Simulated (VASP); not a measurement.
# Cr (I4/mmm) in VASP: notebook, part 2 of 2

VASP 6.6.1.

## (4) Single point, PBEsol

The input, INCAR:

```
SYSTEM = Cr
ALGO = Fast
EDIFF = 1E-6
ENCUT = 520
GGA = PS
ISIF = 2
ISMEAR = 0
LASPH = .TRUE.
LCHARG = .FALSE.
LREAL = .FALSE.
LWAVE = .FALSE.
NBANDS = 12
NELM = 60
PREC = Accurate
SIGMA = 0.15
```

The input, KPOINTS:

```
k-points
0
G
  26 26 26
  0 0 0
```

The input, POSCAR:

```
Cr
1.0
   -1.3569269018      1.3569269018      1.6283122822
    1.3569269018     -1.3569269018      1.6283122822
    1.3569269018      1.3569269018     -1.6283122822
Cr
1
Direct
    0.0000000000      0.0000000000      0.0000000000
```

Potentials or basis: VASP PAW PBE potentials, release 64 (Cr_pv).

Command:

```bash
> cat potpaw_PBE.64/Cr_pv/POTCAR > POTCAR
> mpirun -np 1 vasp_std > vasp.out
```

OUTCAR:

```text
SYSTEM = Cr
   EDIFF = 1E-6
   ENCUT = 520
   GGA = PS
   ISIF = 2
   ISMEAR = 0
   LASPH = .TRUE.
   LREAL = .FALSE.
   NELM = 60
   PREC = Accurate

 ion  position               nearest neighbor table
   1  0.000  0.000  0.000-

  LATTYP: Found a body centered tetragonal cell.
 ALAT       =     2.7138538036
 C/A-ratio  =     1.2000000000

  Lattice vectors:

 A1 = (  -1.3569269018,   1.3569269018,   1.6283122822)
 A2 = (   1.3569269018,  -1.3569269018,   1.6283122822)
 A3 = (   1.3569269018,   1.3569269018,  -1.6283122822)

Analysis of symmetry for initial positions (statically):
=====================================================================
 Subroutine PRICEL returns:
 Original cell was already a primitive cell.

 Routine SETGRP: Setting up the symmetry group for a
 body centered tetragonal supercell.

 Subroutine GETGRP returns: Found 16 space group operations
 (whereof 16 operations were pure point group operations)
 out of a pool of 16 trial point group operations.

The static configuration has the point symmetry D_4h.

Analysis of symmetry for dynamics (positions and initial velocities):
=====================================================================
 Subroutine PRICEL returns:
 Original cell was already a primitive cell.

 Routine SETGRP: Setting up the symmetry group for a
 body centered tetragonal supercell.

 Subroutine GETGRP returns: Found 16 space group operations
 (whereof 16 operations were pure point group operations)
 out of a pool of 16 trial point group operations.

The dynamic configuration has the point symmetry D_4h.

 Subroutine INISYM returns: Found 16 space group operations
 (whereof 16 operations are pure point group operations),
 and found     1 'primitive' translations

----------------------------------------------------------------------------------------

                                     Primitive cell

  volume of cell :      11.9925

  direct lattice vectors                    reciprocal lattice vectors
    -1.356926902  1.356926902  1.628312282     0.000000000  0.368479687  0.307066406
     1.356926902 -1.356926902  1.628312282     0.368479687  0.000000000  0.307066406
     1.356926902  1.356926902 -1.628312282     0.368479687  0.368479687  0.000000000

  length of vectors
     2.516724483  2.516724483  2.516724483     0.479653059  0.479653059  0.521108971

  position of ions in fractional coordinates (direct lattice)
     0.000000000  0.000000000  0.000000000

  ion indices of the primitive-cell ions
   primitive index   ion index
                 1           1

----------------------------------------------------------------------------------------

 KPOINTS: k-points

Automatic generation of k-mesh.
 Grid dimensions read from file:
 generate k-points for:   26   26   26

 Generating k-lattice:

  Cartesian coordinates                     Fractional coordinates (reciprocal lattice)
     0.000000000  0.014172296  0.011810246     0.038461538  0.000000000  0.000000000
     0.014172296  0.000000000  0.011810246     0.000000000  0.038461538  0.000000000
     0.014172296  0.014172296  0.000000000     0.000000000  0.000000000  0.038461538

  Length of vectors
     0.018448195  0.018448195  0.020042653

  Shift w.r.t. Gamma in fractional coordinates (k-lattice)
     0.000000000  0.000000000  0.000000000

 Subroutine IBZKPT returns following result:
 ===========================================

 Found   1330 irreducible k-points:

 Following reciprocal coordinates:
            Coordinates               Weight
  0.000000  0.000000  0.000000      1.000000
  0.038462  0.000000  0.000000      8.000000
  0.076923  0.000000  0.000000      8.000000
  0.115385 -0.000000  0.000000      8.000000
  0.153846  0.000000  0.000000      8.000000
  0.192308  0.000000 -0.000000      8.000000
[... 16 lines left out ...]
  0.346154  0.038462  0.000000     16.000000
  0.384615  0.038462 -0.000000     16.000000
 [... further k-points ...]
   k-points           NKPTS =   1330   k-points in BZ     NKDIM =   1330   number of bands    NBANDS=     12
   number of dos      NEDOS =    301   number of ions     NIONS =      1
   total plane-waves  NPLWV =   8000
   dimension x,y,z NGX =    20 NGY =   20 NGZ =   20
   dimension x,y,z NGXF=    40 NGYF=   40 NGZF=   40
   ions per type =               1
   NGX,Y,Z   is equivalent  to a cutoff of  13.21, 13.21, 13.21 a.u.
   NGXF,Y,Z  is equivalent  to a cutoff of  26.42, 26.42, 26.42 a.u.
 SYSTEM =  Cr
   PREC   = accura    normal or accurate (medium, high low for compatibility)
   ISTART =      0    job   : 0-new  1-cont  2-samecut
   ICHARG =      2    charge: 1-file 2-atom 10-const
   ISPIN  =      1    spin polarized calculation?
   LNONCOLLINEAR =      F non collinear calculations
   LSORBIT =      F    spin-orbit coupling
   LASPH  =      T    aspherical Exc in radial PAW
   ENCUT  =  520.0 eV  38.22 Ry    6.18 a.u.   4.68  4.68  4.68*2*pi/ulx,y,z
   NELM   =     60;   NELMIN=  2; NELMDL= -5     # of ELM steps
   EDIFF  = 0.1E-05   stopping-criterion for ELM
   LREAL  =      F    real-space projection
   EDIFFG = 0.1E-04   stopping-criterion for IOM
   NSW    =      0    number of steps for IOM
   IBRION =     -1    ionic relax: 0-MD 1-quasi-New 2-CG
   NFREE  =      0    steps in history (QN), initial steepest desc. (CG)
   ISIF   =      2    stress and relaxation
   ISYM   =      2    0-nonsym 1-usesym 2-fastsym
   POTIM  = 0.5000    time-step for ionic-motion
   TEBEG  =    0.0;   TEEND  =   0.0 temperature during run
   PSTRESS=    0.0 pullay stress
   NELECT =      12.0000    total number of electrons
   NUPDOWN=      -1.0000    fix difference up-down
   EMIN   =  10.00;   EMAX   =-10.00  energy-range for DOS
   EFERMI =   0.00;   METHOD = LEGACY
   ISMEAR =     0;   SIGMA  =   0.15  broadening in eV -4-tet -1-fermi 0-gaus
   EFERMI_NEDOS =   21; number of points for ismear=-14 and -15
   IALGO  =     68    algorithm
   IMIX   =      4    mixing-type and parameters
     AMIX     =   0.40;   BMIX     =  1.00
     AMIX_MAG =   1.60;   BMIX_MAG =  1.00
  volume/ion in A,a.u.               =      11.99        80.93
  Fermi-wavevector in a.u.,A,eV,Ry     =   1.637439  3.094310 36.480015  2.681205
  Thomas-Fermi vector in A             =   2.728578
   LORBIT       =      0    0 simple, 1 ext, 2 COOP (PROOUT), +10 PAW based schemes
   GGA     = PS    functional components
   LHFCALC =     F    Hartree Fock is set to
   AEXX    =    0.0000 exact exchange contribution
   IVDW    =     0    specifies the selected vdW correction
   LEPSILON=     F    determine dielectric tensor
   LRPA    =     F    only Hartree local field effects (RPA)
 non-spin polarized calculation
 RMM-DIIS sequential band-by-band and
 Gauss-broadening in eV      SIGMA  =   0.15
  energy-cutoff  :      520.00
  volume of cell :       11.99
 maximum number of plane-waves:       332
   NGX =  9   NGY =  9   NGZ =  9

 number of electron      12.0000007 magnetization

 Free energy of the ion-electron system (eV)
  ---------------------------------------------------
  ext. energy  EPLUGINS =         0.00000000
  ---------------------------------------------------
  free energy    TOTEN  =        -9.98990119 eV

  energy without entropy =       -9.97521167  energy(sigma->0) =       -9.98255643

 E-fermi :  10.2709     XC(G=0): -13.6090

 val. band max:       10.2697064859   @ k =  -0.1538   0.4231   0.1154
 cond. band min:      10.2714168728   @ k =  -0.0769  -0.0769   0.0385
 fundamental gap:      0.0017103869
 Fermi energy:        10.2709193760

 k-point     1 :       0.0000    0.0000    0.0000
  band No.  band energies     occupation
      1     -32.2757      2.00000
      2     -32.2747      2.00000
      3     -32.2747      2.00000
      4       2.5575      2.00000
      5       9.2844      2.00000
      6       9.2844      2.00000
      7      10.4402      0.11049
      8      10.5096      0.02441
      9      11.7405      0.00000
     10      17.4289      0.00000
     11      30.3412      0.00000
     12      33.7614      0.00000
[... 331 lines left out ...]
 k-point    24 :       0.3846    0.0385   -0.0000
  band No.  band energies     occupation
      1     -33.0290      2.00000
      2     -32.4570      2.00000
      3     -32.2983      2.00000
      4       6.0715      2.00000
      5       8.7846      2.00000
      6       9.9381      1.99830
      7      10.4228      0.15220
      8      11.9163      0.00000
      9      12.6296      0.00000
     10      17.4271      0.00000
     11      20.9033      0.00000
     12      28.4441      0.00000

 [... further k-points ...]

------------------------ aborting loop because EDIFF is reached ----------------------------------------

  FORCE on cell =-STRESS in cart. coord.  units (eV):
  Direction    XX          YY          ZZ          XY          YZ          ZX
  --------------------------------------------------------------------------------------
  -------------------------------------------------------------------------------------
  Total       -0.2211395     -0.2211395     -2.6851800      0.0000000      0.0000000     -0.0000000
  in kB      -29.5438018    -29.5438018   -358.7347034      0.0000000      0.0000000     -0.0000000
  external PRESSURE =    -139.2741023 kB  Pullay stress =       0.0000000 kB

 VOLUME and BASIS-vectors are now :
 -----------------------------------------------------------------------------
  energy-cutoff  :      520.00
  volume of cell :       11.99
      direct lattice vectors                 reciprocal lattice vectors
    -1.356926902  1.356926902  1.628312282     0.000000000  0.368479687  0.307066406
     1.356926902 -1.356926902  1.628312282     0.368479687  0.000000000  0.307066406
     1.356926902  1.356926902 -1.628312282     0.368479687  0.368479687  0.000000000

 POSITION                                       TOTAL-FORCE (eV/Angst)
 -----------------------------------------------------------------------------------
      0.00000      0.00000      0.00000         0.000000     -0.000000      0.000000
 -----------------------------------------------------------------------------------
    total drift:                                0.000000     -0.000000      0.000000

  FREE ENERGIE OF THE ION-ELECTRON SYSTEM (eV)
  ---------------------------------------------------
  free  energy   TOTEN  =        -9.9899011915 eV

  energy  without entropy=       -9.9752116654  energy(sigma->0) =       -9.98255643
```

stdout:

```text
POSCAR found type information on POSCAR Cr
 POSCAR found :  1 types and       1 ions
 scaLAPACK will be used
 -----------------------------------------------------------------------------
|                                                                             |
|                                                                             |
|     You enforced a specific xc type in the INCAR file but a different       |
|     I HOPE YOU KNOW WHAT YOU ARE DOING!                                     |
|                                                                             |
 -----------------------------------------------------------------------------

 LDA part: xc-table for (Slater+PW92), standard interpolation
 POSCAR, INCAR and KPOINTS ok, starting setup
 FFT: planning ... GRIDC
 FFT: planning ... GRID_SOFT
 FFT: planning ... GRID
 WAVECAR not read
 entering main loop
WARNING in EDDRMM: call to ZHEGV failed, returncode =   6  3     10
```

Run time: 2 min. Hardware: 1 thread of Intel Xeon Platinum 8488C (Sapphire Rapids), shared host; peak memory 0.28 GiB.

Results:

```yaml
Free_energy: -9.9899 eV
Pressure: -13.9 GPa
Band_gap_on_the_k_mesh: zero (band 6 reaches 12.48 eV, above the bottom of band 7 at 9.68 eV)
```

Stress tensor (GPa, compression positive):
```
 -2.95   0.00   0.00
  0.00  -2.95   0.00
  0.00   0.00 -35.87
```

Caveat: the PAW data sets were made with another functional, which shifts forces and pressure a little; the run has no spin polarisation.

## (5) Single point, PBEsol

The input, INCAR:

```
PREC     = Accurate       # precision mode
ENCUT    = 520            # plane-wave cutoff, eV
EDIFF    = 1E-6           # SCF threshold, eV
ISMEAR   = 0              # smearing method
SIGMA    = 0.15           # smearing width, eV
LREAL    = F              # projectors in reciprocal space
LASPH    = T              # aspherical terms in the spheres
NELM     = 100            # most SCF steps
ALGO     = Fast           # electronic algorithm
ISIF     = 2              # what is computed and relaxed
LWAVE    = F              # write WAVECAR
LCHARG   = T              # write CHGCAR
GGA      = PS             # functional
LELF     = T              # ELF
LVHAR    = T            
NBANDS   = 12             # bands
```

The input, KPOINTS:

```
regular mesh
0
Gamma
  26 26 26
```

The input, POSCAR:

```
Cr
1.0
   -1.5664576830      1.5664576830      1.2218369927
    1.5664576830     -1.5664576830      1.2218369927
    1.5664576830      1.5664576830     -1.2218369927
Cr
1
Direct
    0.0000000000      0.0000000000      0.0000000000
```

Potentials or basis: VASP PAW PBE potentials, release 64 (Cr_pv).

Command:

```bash
> cat potpaw_PBE.64/Cr_pv/POTCAR > POTCAR
> mpirun -np 1 vasp_std > vasp.out
```

OUTCAR:

```text
PREC = Accurate
   ENCUT = 520
   EDIFF = 1E-6
   ISMEAR = 0
   LREAL = F
   LASPH = T
   NELM = 100
   ISIF = 2
   GGA = PS

 ion  position               nearest neighbor table
   1  0.000  0.000  0.000-

  LATTYP: Found a body centered tetragonal cell.
 ALAT       =     3.1329153660
 C/A-ratio  =     0.7800000000

  Lattice vectors:

 A1 = (  -1.5664576830,   1.5664576830,   1.2218369927)
 A2 = (   1.5664576830,  -1.5664576830,   1.2218369927)
[... 540 lines left out ...]
     12      26.9637      0.00000

 [... further k-points ...]

------------------------ aborting loop because EDIFF is reached ----------------------------------------

  FORCE on cell =-STRESS in cart. coord.  units (eV):
  Direction    XX          YY          ZZ          XY          YZ          ZX
  --------------------------------------------------------------------------------------
  -------------------------------------------------------------------------------------
  Total       -1.5179240     -1.5179240      0.6438024      0.0000000      0.0000000      0.0000000
  in kB     -202.7916285   -202.7916285     86.0107220      0.0000000      0.0000000      0.0000000
  external PRESSURE =    -106.5241783 kB  Pullay stress =       0.0000000 kB

 VOLUME and BASIS-vectors are now :
 -----------------------------------------------------------------------------
  energy-cutoff  :      520.00
  volume of cell :       11.99
      direct lattice vectors                 reciprocal lattice vectors
    -1.566457683  1.566457683  1.221836993     0.000000000  0.319191514  0.409219890
     1.566457683 -1.566457683  1.221836993     0.319191514  0.000000000  0.409219890
     1.566457683  1.566457683 -1.221836993     0.319191514  0.319191514  0.000000000

 POSITION                                       TOTAL-FORCE (eV/Angst)
 -----------------------------------------------------------------------------------
      0.00000      0.00000      0.00000        -0.000000      0.000000      0.000000
 -----------------------------------------------------------------------------------
    total drift:                                0.000000     -0.000000      0.000000

  FREE ENERGIE OF THE ION-ELECTRON SYSTEM (eV)
  ---------------------------------------------------
  free  energy   TOTEN  =        -9.8591894328 eV

  energy  without entropy=       -9.8471648051  energy(sigma->0) =       -9.85317712
```

stdout:

```text
POSCAR found type information on POSCAR Cr
 POSCAR found :  1 types and       1 ions
 scaLAPACK will be used
 -----------------------------------------------------------------------------
|                                                                             |
|                                                                             |
|     You enforced a specific xc type in the INCAR file but a different       |
|     I HOPE YOU KNOW WHAT YOU ARE DOING!                                     |
|                                                                             |
 -----------------------------------------------------------------------------

 LDA part: xc-table for (Slater+PW92), standard interpolation
 POSCAR, INCAR and KPOINTS ok, starting setup
 FFT: planning ... GRIDC
 FFT: planning ... GRID_SOFT
 FFT: planning ... GRID
 WAVECAR not read
 entering main loop
WARNING in EDDRMM: call to ZHEGV failed, returncode =   8  4     10
```

Wall time 1.9 min (1 thread of Intel Xeon Platinum 8488C (Sapphire Rapids), shared host); peak memory 0.29 GiB.

Results:

```yaml
Free_energy: -9.8592 eV
Pressure: -10.7 GPa
Band_gap_on_the_k_mesh: zero (band 6 reaches 12.74 eV, above the bottom of band 7 at 9.14 eV)
```

Levels at points of the mesh, in eV from the Fermi level:
```csv
k point,band 4,band 5,band 6,band 7,band 8,band 9
"(0.00, 0.00, 0.00)",-7.69,-1.95,-0.40,0.35,0.35,1.80
"(0.50, 0.00, 0.00)",-4.19,-2.84,0.87,2.19,2.55,2.74
"(0.50, 0.50, 0.00)",-4.10,-0.45,-0.34,-0.28,0.81,2.71
"(0.50, 0.50, 0.50)",-4.37,-3.71,2.46,2.46,2.71,7.25
```

Caveat: the PAW data sets were made with another functional, which shifts forces and pressure a little; the run has no spin polarisation. Spin polarisation is off, so any magnetic state and its effect on volume and gap are missing.

## (6) The runs side by side

| cell | further INCAR settings | gap on the mesh (eV) | pressure (GPa) |
| --- | --- | --- | --- |
| a = 2.559 Å, angles 101.5, 101.5, 126.9°, 1 atom | ALGO = Fast; EDIFF = 1e-06; NBANDS = 12 | none | -5.4 |
| a = 2.512 Å, angles 105.4, 105.4, 118.0°, 1 atom | ALGO = Fast; EDIFF = 1e-07; NBANDS = 12 | none | -14.2 |
| a = 2.517 Å, angles 114.7, 114.7, 99.4°, 1 atom | ALGO = Fast; EDIFF = 1e-06; NBANDS = 12 | none | -13.9 |
| a = 2.530 Å, angles 103.5, 103.5, 122.2°, 1 atom | ALGO = Fast; EDIFF = 1e-06; NBANDS = 12 | none | -10.7 |

Alike in all rows: task single point; level PBEsol; potentials or basis VASP PAW PBE potentials, release 64 (Cr_pv); no spin polarisation; k mesh 26 × 26 × 26; cutoff (eV) 520; smearing gaussian 0.15 eV.

Caveats: the PAW data sets were made with another functional, which shifts forces and pressure a little; the run has no spin polarisation.

Total energies depend on the potentials used, so only differences within one code and one set of settings carry meaning.
